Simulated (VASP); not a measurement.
A run of VASP 6.6.1 is set up as follows.

File INCAR:

```
  PREC = Accurate
  ENCUT = 500
  EDIFF = 1E-6
  ISMEAR = 0
  SIGMA = 0.05
  LREAL = False
  LASPH = True
  NELM = 120
  ALGO = Normal
  ISIF = 2
  LWAVE = False
  LCHARG = False
  GGA = PE
  IVDW = 12
  NBANDS = 17
  GGA_COMPAT = False
```

KPOINTS

```
Automatic mesh
0
Gamma
  10 10 10
```

POSCAR

```
PbS
1.0
    0.0000000000      2.9671273296      2.9671273296
    2.9671273296      0.0000000000      2.9671273296
    2.9671273296      2.9671273296      0.0000000000
Pb S
1 1
Direct
    0.0000000000      0.0000000000      0.0000000000
    0.5000000000      0.5000000000      0.5000000000
```

Potentials or basis: VASP PAW PBE potentials, release 64 (Pb_d, S).

Launch:

```bash
$ cat potpaw_PBE.64/Pb_d/POTCAR potpaw_PBE.64/S/POTCAR > POTCAR
$ mpirun -np 1 vasp_std > vasp.out
```

(1) Estimate the band gap on the k mesh.

(2) What does it give for the dispersion energy per atom?

Results:

(1) 0.37 eV.

(2) -0.347 eV.

Caveat: spin-orbit coupling is left out, which moves the levels of the heavy elements.

Time and hardware: the PBE+D3(BJ) single point behind this (2 atoms in its input) needed 20 s of wall time on one MPI rank of Intel Xeon (Emerald Rapids). The host was shared with other jobs, which can slow a run.
